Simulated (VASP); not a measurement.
# Si3Sn3Os (Pm-3m) in VASP: further runs

Runs on Si3Sn3Os. Level: PBE. Tasks: single point.

Program: VASP 6.6.1. These are calculated values, not measurements. Logs are shortened: lines on timing, memory, paths and dates and some standing lists are left out, and cuts for length are marked.

**1. The cell of the first run**

It takes space group Pm-3m (No. 221, cubic). The conventional cell has a = 5.329 Å, b = 5.329 Å, c = 5.329 Å, α = 90.00°, β = 90.00°, γ = 90.00°. Si (site symmetry 4/mmm) has 4 Sn at 2.66 Å and 2 Os at 2.66 Å within 3.5 Å. Within 3.5 Å of Sn (site symmetry 4/mmm) lie 4 Si at 2.66 Å. Within 3.5 Å of Os (site symmetry m-3m) lie 6 Si at 2.66 Å.

The cell was generated, and may not be a known phase.

**2. Single point, PBE**

Input file INCAR:

```
PREC = Accurate
ENCUT = 600
EDIFF = 1E-6
ISMEAR = 0
SIGMA = 0.1
LREAL = F
LASPH = T
NELM = 120
ALGO = Normal
ISIF = 2
LWAVE = F
LCHARG = F
GGA = PE
NBANDS = 40
GGA_COMPAT = F
```

Input file KPOINTS:

```
Automatic mesh
0
Gamma
  4 4 4
```

Input file POSCAR:

```
Si3Sn3Os
1.0
    5.3286177000      0.0000000000      0.0000000000
    0.0000000000      5.3286177000      0.0000000000
    0.0000000000      0.0000000000      5.3286177000
Si Sn Os
3 3 1
Direct
    0.5000000000      0.5000000000      0.0000000000
    0.0000000000      0.5000000000      0.5000000000
    0.5000000000      0.0000000000      0.5000000000
    0.5000000000      0.0000000000      0.0000000000
    0.0000000000      0.5000000000      0.0000000000
    0.0000000000      0.0000000000      0.5000000000
    0.5000000000      0.5000000000      0.5000000000
```

Potentials or basis: VASP PAW PBE potentials, release 64 (Si, Sn_d, Os).

Command:

```sh
> cat potpaw_PBE.64/Si/POTCAR potpaw_PBE.64/Sn_d/POTCAR potpaw_PBE.64/Os/POTCAR > POTCAR
> mpirun -np 1 vasp_std > vasp.out
```

OUTCAR:

```text
PREC = Accurate
   ENCUT = 600
   EDIFF = 1E-6
   ISMEAR = 0
   LREAL = F
   LASPH = T
   NELM = 120
   ISIF = 2
   GGA = PE

 ion  position               nearest neighbor table
   1  0.500  0.500  0.000-   4 2.66   5 2.66   7 2.66   7 2.66   4 2.66   5 2.66
   2  0.000  0.500  0.500-   5 2.66   6 2.66   7 2.66   5 2.66   6 2.66   7 2.66
   3  0.500  0.000  0.500-   4 2.66   6 2.66   7 2.66   4 2.66   7 2.66   6 2.66
   4  0.500  0.000  0.000-   1 2.66   3 2.66   3 2.66   1 2.66
   5  0.000  0.500  0.000-   1 2.66   2 2.66   2 2.66   1 2.66
   6  0.000  0.000  0.500-   2 2.66   3 2.66   2 2.66   3 2.66
   7  0.500  0.500  0.500-   1 2.66   2 2.66   3 2.66   1 2.66   3 2.66   2 2.66

  LATTYP: Found a simple cubic cell.
 ALAT       =     5.3286177000

  Lattice vectors:

 A1 = (   5.3286177000,   0.0000000000,   0.0000000000)
 A2 = (   0.0000000000,   5.3286177000,   0.0000000000)
 A3 = (   0.0000000000,   0.0000000000,   5.3286177000)

Analysis of symmetry for initial positions (statically):
=====================================================================
 Subroutine PRICEL returns:
 Original cell was already a primitive cell.

 Routine SETGRP: Setting up the symmetry group for a
 simple cubic supercell.

 Subroutine GETGRP returns: Found 48 space group operations
 (whereof 48 operations were pure point group operations)
 out of a pool of 48 trial point group operations.

The static configuration has the point symmetry O_h .

Analysis of symmetry for dynamics (positions and initial velocities):
=====================================================================
 Subroutine PRICEL returns:
 Original cell was already a primitive cell.

 Routine SETGRP: Setting up the symmetry group for a
 simple cubic supercell.

 Subroutine GETGRP returns: Found 48 space group operations
 (whereof 48 operations were pure point group operations)
 out of a pool of 48 trial point group operations.

The dynamic configuration has the point symmetry O_h .

 Subroutine INISYM returns: Found 48 space group operations
 (whereof 48 operations are pure point group operations),
 and found     1 'primitive' translations

----------------------------------------------------------------------------------------

                                     Primitive cell

  volume of cell :     151.3017

  direct lattice vectors                    reciprocal lattice vectors
     5.328617700  0.000000000  0.000000000     0.187665931  0.000000000  0.000000000
     0.000000000  5.328617700  0.000000000     0.000000000  0.187665931  0.000000000
     0.000000000  0.000000000  5.328617700     0.000000000  0.000000000  0.187665931

  length of vectors
     5.328617700  5.328617700  5.328617700     0.187665931  0.187665931  0.187665931

  position of ions in fractional coordinates (direct lattice)
     0.500000000  0.500000000  0.000000000
     0.000000000  0.500000000  0.500000000
     0.500000000  0.000000000  0.500000000
     0.500000000  0.000000000  0.000000000
     0.000000000  0.500000000  0.000000000
     0.000000000  0.000000000  0.500000000
     0.500000000  0.500000000  0.500000000

  ion indices of the primitive-cell ions
   primitive index   ion index
                 1           1
                 2           2
                 3           3
                 4           4
                 5           5
                 6           6
                 7           7

----------------------------------------------------------------------------------------

 KPOINTS: Automatic mesh

Automatic generation of k-mesh.
 Grid dimensions read from file:
 generate k-points for:    4    4    4

 Generating k-lattice:

  Cartesian coordinates                     Fractional coordinates (reciprocal lattice)
     0.046916483  0.000000000  0.000000000     0.250000000  0.000000000  0.000000000
     0.000000000  0.046916483  0.000000000     0.000000000  0.250000000  0.000000000
     0.000000000  0.000000000  0.046916483     0.000000000  0.000000000  0.250000000

  Length of vectors
     0.046916483  0.046916483  0.046916483

  Shift w.r.t. Gamma in fractional coordinates (k-lattice)
     0.000000000  0.000000000  0.000000000

 Subroutine IBZKPT returns following result:
 ===========================================

 Found     10 irreducible k-points:

 Following reciprocal coordinates:
            Coordinates               Weight
  0.000000  0.000000  0.000000      1.000000
  0.250000  0.000000  0.000000      6.000000
  0.500000  0.000000  0.000000      3.000000
  0.250000  0.250000  0.000000     12.000000
  0.500000  0.250000  0.000000     12.000000
  0.500000  0.500000  0.000000      3.000000
  0.250000  0.250000  0.250000      8.000000
  0.500000  0.250000  0.250000     12.000000
  0.500000  0.500000  0.250000      6.000000
  0.500000  0.500000  0.500000      1.000000
   k-points           NKPTS =     10   k-points in BZ     NKDIM =     10   number of bands    NBANDS=     40
   number of dos      NEDOS =    301   number of ions     NIONS =      7
   total plane-waves  NPLWV = 110592
   dimension x,y,z NGX =    48 NGY =   48 NGZ =   48
   dimension x,y,z NGXF=    96 NGYF=   96 NGZF=   96
   ions per type =               3   3   1
   NGX,Y,Z   is equivalent  to a cutoff of  14.98, 14.98, 14.98 a.u.
   NGXF,Y,Z  is equivalent  to a cutoff of  29.95, 29.95, 29.95 a.u.
 SYSTEM =  unknown system
   PREC   = accura    normal or accurate (medium, high low for compatibility)
   ISTART =      0    job   : 0-new  1-cont  2-samecut
   ICHARG =      2    charge: 1-file 2-atom 10-const
   ISPIN  =      1    spin polarized calculation?
   LNONCOLLINEAR =      F non collinear calculations
   LSORBIT =      F    spin-orbit coupling
   LASPH  =      T    aspherical Exc in radial PAW
   ENCUT  =  600.0 eV  44.10 Ry    6.64 a.u.  10.64 10.64 10.64*2*pi/ulx,y,z
   NELM   =    120;   NELMIN=  2; NELMDL= -5     # of ELM steps
   EDIFF  = 0.1E-05   stopping-criterion for ELM
   LREAL  =      F    real-space projection
   EDIFFG = 0.1E-04   stopping-criterion for IOM
   NSW    =      0    number of steps for IOM
   IBRION =     -1    ionic relax: 0-MD 1-quasi-New 2-CG
   NFREE  =      0    steps in history (QN), initial steepest desc. (CG)
   ISIF   =      2    stress and relaxation
   ISYM   =      2    0-nonsym 1-usesym 2-fastsym
   POTIM  = 0.5000    time-step for ionic-motion
   TEBEG  =    0.0;   TEEND  =   0.0 temperature during run
   PSTRESS=    0.0 pullay stress
   NELECT =      62.0000    total number of electrons
   NUPDOWN=      -1.0000    fix difference up-down
   EMIN   =  10.00;   EMAX   =-10.00  energy-range for DOS
   EFERMI =   0.00;   METHOD = LEGACY
   ISMEAR =     0;   SIGMA  =   0.10  broadening in eV -4-tet -1-fermi 0-gaus
   EFERMI_NEDOS =   21; number of points for ismear=-14 and -15
   IALGO  =     38    algorithm
   IMIX   =      4    mixing-type and parameters
     AMIX     =   0.40;   BMIX     =  1.00
     AMIX_MAG =   1.60;   BMIX_MAG =  1.00
  volume/ion in A,a.u.               =      21.61       145.86
  Fermi-wavevector in a.u.,A,eV,Ry     =   1.215974  2.297857 20.117464  1.478592
  Thomas-Fermi vector in A             =   2.351343
   LORBIT       =      0    0 simple, 1 ext, 2 COOP (PROOUT), +10 PAW based schemes
   GGA     = PE    functional components
   LHFCALC =     F    Hartree Fock is set to
   AEXX    =    0.0000 exact exchange contribution
   IVDW    =     0    specifies the selected vdW correction
   LEPSILON=     F    determine dielectric tensor
   LRPA    =     F    only Hartree local field effects (RPA)
 non-spin polarized calculation
 Gauss-broadening in eV      SIGMA  =   0.10
  energy-cutoff  :      600.00
  volume of cell :      151.30
 maximum number of plane-waves:      5078
 NGX is ok and might be reduce to    48

 number of electron      61.9999983 magnetization

 Free energy of the ion-electron system (eV)
  ---------------------------------------------------
  ext. energy  EPLUGINS =         0.00000000
  ---------------------------------------------------
  free energy    TOTEN  =       -34.61187701 eV

  energy without entropy =      -34.56111379  energy(sigma->0) =      -34.58649540

 E-fermi :   7.4335     XC(G=0): -10.5322

 val. band max:        7.4318814512   @ k =   0.5000   0.0000   0.0000
 cond. band min:       7.4520480314   @ k =   0.5000   0.2500   0.0000
 fundamental gap:      0.0201665802
 Fermi energy:         7.4335072019

 k-point     1 :       0.0000    0.0000    0.0000
  band No.  band energies     occupation
      1     -14.0500      2.00000
      2     -14.0500      2.00000
      3     -14.0417      2.00000
      4     -14.0070      2.00000
      5     -14.0070      2.00000
      6     -14.0070      2.00000
[... 32 lines left out ...]
     39      10.4878      0.00000
     40      12.1883      0.00000

 k-point     2 :       0.2500    0.0000    0.0000
  band No.  band energies     occupation
      1     -14.0481      2.00000
      2     -14.0392      2.00000
      3     -14.0339      2.00000
      4     -14.0063      2.00000
      5     -13.9956      2.00000
      6     -13.9953      2.00000
[... 32 lines left out ...]
     39      12.1613      0.00000
     40      12.3879      0.00000

 k-point     3 :       0.5000    0.0000    0.0000
  band No.  band energies     occupation
      1     -14.0467      2.00000
      2     -14.0230      2.00000
      3     -14.0197      2.00000
      4     -14.0077      2.00000
      5     -14.0057      2.00000
      6     -13.9968      2.00000
[... 251 lines left out ...]
  band No.  band energies     occupation
      1     -14.0283      2.00000
      2     -14.0283      2.00000
      3     -14.0224      2.00000
      4     -14.0067      2.00000
      5     -14.0067      2.00000
      6     -14.0063      2.00000
[... 32 lines left out ...]
     39      11.5408      0.00000
     40      11.5804      0.00000

 k-point    10 :       0.5000    0.5000    0.5000
  band No.  band energies     occupation
      1     -14.0290      2.00000
      2     -14.0290      2.00000
      3     -14.0290      2.00000
      4     -14.0071      2.00000
      5     -14.0071      2.00000
      6     -14.0071      2.00000
[... 32 lines left out ...]
     39      11.0595      0.00000
     40      12.7057      0.00000

------------------------ aborting loop because EDIFF is reached ----------------------------------------

  FORCE on cell =-STRESS in cart. coord.  units (eV):
  Direction    XX          YY          ZZ          XY          YZ          ZX
  --------------------------------------------------------------------------------------
  -------------------------------------------------------------------------------------
  Total        0.6402599      0.6402599      0.6402599     -0.0000000      0.0000000      0.0000000
  in kB        6.7798986      6.7798986      6.7798986     -0.0000000      0.0000000      0.0000000
  external PRESSURE =       6.7798986 kB  Pullay stress =       0.0000000 kB

 VOLUME and BASIS-vectors are now :
 -----------------------------------------------------------------------------
  energy-cutoff  :      600.00
  volume of cell :      151.30
      direct lattice vectors                 reciprocal lattice vectors
     5.328617700  0.000000000  0.000000000     0.187665931  0.000000000  0.000000000
     0.000000000  5.328617700  0.000000000     0.000000000  0.187665931  0.000000000
     0.000000000  0.000000000  5.328617700     0.000000000  0.000000000  0.187665931

 POSITION                                       TOTAL-FORCE (eV/Angst)
 -----------------------------------------------------------------------------------
      2.66431      2.66431      0.00000         0.000000      0.000000      0.000000
      0.00000      2.66431      2.66431         0.000000      0.000000      0.000000
      2.66431      0.00000      2.66431         0.000000      0.000000      0.000000
      2.66431      0.00000      0.00000         0.000000      0.000000      0.000000
      0.00000      2.66431      0.00000         0.000000      0.000000      0.000000
      0.00000      0.00000      2.66431         0.000000      0.000000      0.000000
      2.66431      2.66431      2.66431         0.000000      0.000000      0.000000
 -----------------------------------------------------------------------------------
    total drift:                                0.000000      0.000000      0.000000

  FREE ENERGIE OF THE ION-ELECTRON SYSTEM (eV)
  ---------------------------------------------------
  free  energy   TOTEN  =       -34.6118770064 eV

  energy  without entropy=      -34.5611137860  energy(sigma->0) =      -34.58649540
```

Wall time 1.9 min (1 thread of Intel Xeon 8481C, shared host); peak memory 0.35 GiB.

Results:

```yaml
Free_energy: -34.6119 eV
Pressure: 0.7 GPa
Band_gap_on_the_k_mesh: zero (bands 31 and 32 overlap by 1.30 eV)
```

Caveat: spin-orbit coupling is left out, which moves the levels of the heavy elements.

**3. Single point, PBE, collinear spin**

Input file INCAR:

```
ALGO = Normal
EDIFF = 1E-6
ENCUT = 600
GGA = PE
GGA_COMPAT = False
ISIF = 2
ISMEAR = 0
ISPIN = 2
LASPH = True
LCHARG = True
LELF = True
LMAXMIX = 4
LORBIT = 11
LREAL = False
LVHAR = True
LWAVE = False
MAGMOM = 0 0 0 0 0 0 1
NBANDS = 44
NELM = 200
PREC = Accurate
SIGMA = 0.1
```

Input file KPOINTS:

```
k-points
0
Gamma
  4 4 4
```

POSCAR is that of step 2.

Potentials or basis: VASP PAW PBE potentials, release 64 (Si, Sn_d, Os).

Command:

```sh
> cat potpaw_PBE.64/Si/POTCAR potpaw_PBE.64/Sn_d/POTCAR potpaw_PBE.64/Os/POTCAR > POTCAR
> mpirun -np 1 vasp_std > vasp.out
```

Wall time 5.5 min (1 thread of Intel Xeon 8481C, shared host); peak memory 0.47 GiB.

Results (log left out):

| Quantity | Value |
| --- | --- |
| Free energy | -34.6140 eV |
| Pressure | 0.7 GPa |
| Net moment | 0.70 μB per cell |
| Site moments | Si +0.02; Sn +0.01; Os +0.43 μB |
| Valence electrons inside the program's atomic spheres | Si 1.61; Sn 12.29; Os 6.93 |

Levels at points of the mesh, in eV from the Fermi level:
Spin up:
```csv
k point,band 27,band 28,band 29,band 30,band 31,band 32,band 33,band 34,band 35,band 36
"(0.00, 0.00, 0.00)",-2.68,-1.68,-1.68,-1.68,0.17,0.17,0.17,0.43,0.43,2.82
"(0.50, 0.00, 0.00)",-1.64,-0.36,-0.36,-0.34,-0.04,-0.04,0.83,1.07,1.19,1.19
"(0.50, 0.50, 0.00)",-1.46,-1.05,-0.52,-0.26,-0.13,-0.13,0.65,2.11,2.20,2.20
"(0.50, 0.50, 0.50)",-1.03,-1.03,1.23,1.23,1.23,1.63,1.63,1.63,3.28,3.28
```
Spin down:
```
           k point  band 26  band 27  band 28  band 29  band 30  band 31  band 32  band 33  band 34  band 35
(0.00, 0.00, 0.00)    -2.64    -2.64    -1.42    -1.42    -1.42     0.23     0.23     0.23     0.58     0.58
(0.50, 0.00, 0.00)    -3.07    -1.37    -0.18    -0.10    -0.10     0.03     0.03     0.94     1.10     1.23
(0.50, 0.50, 0.00)    -1.44    -1.39    -0.78    -0.50    -0.11     0.14     0.14     0.70     2.16     2.24
(0.50, 0.50, 0.50)    -0.75    -0.75    -0.75     1.29     1.29     1.29     1.66     1.66     1.66     3.31
```

Caveat: a moment this small can come from the mesh or the smearing; spin-orbit coupling is left out, which moves the levels of the heavy elements.

The gap in the log of VASP goes by the Fermi energy; the results here count the filled bands.